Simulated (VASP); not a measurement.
Input of a VASP 6.6.1 run:

Contents of INCAR:

```
SYSTEM = BN
  PREC = Accurate
  ENCUT = 600
  EDIFF = 1E-7
  ISMEAR = 0
  SIGMA = 0.1
  LREAL = .False.
  LASPH = .True.
  NELM = 120
  ALGO = Normal
  ISIF = 3
  LWAVE = .False.
  LCHARG = .False.
  GGA = CA
  IBRION = 2
  NSW = 100
  EDIFFG = -0.05
  GGA_COMPAT = .False.
  NELMIN = 4
```

KPOINTS

```
Automatic mesh
0
Gamma
  9 9 6
  0 0 0
```

The input POSCAR:

```
BN
1.0
    2.5500000000      0.0000000000      0.0000000000
   -1.2750000000      2.2083647797      0.0000000000
    0.0000000000      0.0000000000      4.2100000000
B N
2 2
Direct
    0.3333333333      0.6666666667      0.0000000000
    0.6666666667      0.3333333333      0.5000000000
    0.3333333333      0.6666666667      0.3740000000
    0.6666666667      0.3333333333      0.8740000000
```

Potentials or basis: VASP PAW LDA potentials, release 64 (B, N).

Command:

```sh
$ cat potpaw_LDA.64/B/POTCAR potpaw_LDA.64/N/POTCAR > POTCAR
$ mpirun -np 1 vasp_std > vasp.out
```

Problem. What does it give for the space group after relaxing (to 0.1 Å)?

Solution. P6_3mc (No. 186).

Problem. What does it give for the relaxed cell?

Solution. a = 2.525 Å, b = 2.525 Å, c = 4.176 Å, α = 90.00°, β = 90.00°, γ = 120.00°.

Problem. What does it give for the band gap on the k mesh?

Solution. 4.93 eV (least direct gap 8.27 eV).

Final structure:
```xyz
4
Lattice="2.5253 0.0000 0.0000 -1.2626 2.1870 0.0000 0.0000 0.0000 4.1764" Properties=species:S:1:pos:R:3 pbc="T T T"
B     0.0000    1.4580    4.1750
B     1.2626    0.7290    2.0868
N     0.0000    1.4580    1.5634
N     1.2626    0.7290    3.6515
```

 A k mesh can miss the band edges.

Cost: the LDA cell relaxation behind this (4 atoms in its input) needed 26 s on one MPI rank of Intel Xeon 8481C. The host was shared with other jobs, which can slow a run.
